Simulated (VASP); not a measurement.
Crystal: Cu.

```
CELL_PARAMETERS angstrom
0.00000 1.80750 1.80750
1.80750 0.00000 1.80750
1.80750 1.80750 0.00000
ATOMIC_POSITIONS crystal
Cu 0.00000 0.00000 0.00000
```

```yaml
Program: VASP 6.6.1
Task: relaxation of cell and atoms
Functional: LDA
Potentials_or_basis: VASP PAW LDA potentials, release 64 (Cu)
Cutoff: 600 eV
k_mesh: 11 × 11 × 11
Occupations: fermi-dirac, width 0.05 eV
Spin: no spin polarisation
```

At the start: pressure -12.0 GPa; volume 11.81 Å³/atom.

**Question.** Where does the relaxation end?

**Answer.** Over 3 steps the energy falls by 35.9 meV/atom and the volume is 10.93 Å³/atom (-7.5 %); space group Fm-3m (No. 225, to 0.1 Å) before and after.

Step by step:
```
step  energy change (eV)  largest force (eV/Å)  pressure (GPa)  volume (Å³)
   1              0.0000                0.0000          -11.95        11.81
   2             -0.0178                0.0000           11.03        10.37
   3             -0.0359                0.0000           -0.06        10.93
```

Final structure:
```
Cu
1.0
     0.00000    1.76119    1.76119
     1.76119    0.00000    1.76119
     1.76119    1.76119    0.00000
Cu
1
Direct
  0.00000 0.00000 0.00000
```

Time and hardware: the LDA cell relaxation behind this took 15 s of wall time on one MPI rank of Intel Xeon 8481C. The command was `mpirun -np 1 vasp_std > vasp.out`. The host was shared, so the time is rough.
